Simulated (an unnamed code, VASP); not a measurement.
# One calculation of Ti2H, two programs

```
Ti H
1.0
     2.75315    0.00000    0.00000
     0.00000    2.69879    0.00000
     0.00000    0.00000    5.41654
Ti H
2 1
Direct
  0.50000 0.50000 0.25313
  0.50000 0.50000 0.74687
  0.00000 0.50000 0.50000
```

Alike in both runs: functional PBE; k mesh 16 × 16 × 10; occupations gaussian, width 0.1 eV; no spin polarisation.

The unnamed code relaxed the structure, and its values are those at the end. VASP's run is a single point on that final structure, the one shown.

|  | VASP | unnamed code |
| --- | --- | --- |
| version | VASP 6.6.1 | unnamed code |
| potentials or method | VASP PAW PBE potentials, release 64 (Ti_sv, H), cutoff 500 eV | scalar-relativistic, plane waves, PAW |
| valence electrons in the cell | 25 | 25 |

```tsv
	VASP	unnamed code	unnamed code less VASP
gap on the k mesh at the Fermi level (eV)	none	none	-
pressure (GPa)	-0.2	0.0	+0.18
rms of the force components (eV/Å)	0.004	0.001	-0.0028
```

A gap of «none» marks a metal or a gap that the smearing closes. The functional is the same, so the differences come from potentials, cutoffs and numerics.

How long it took:

- unnamed code: 192 s of wall time on 1 thread of an AMD EPYC (Zen 3), started by `dft run input.yaml --threads 1 --pin off --max-ram 2560MiB --backend cpu --events-out ev --progress --plain --runs-dir out`.

Each time is that of a single run on a shared host, so it is rough. The unnamed code's time covers its whole relaxation, of 5 steps. The unnamed code was a development build.
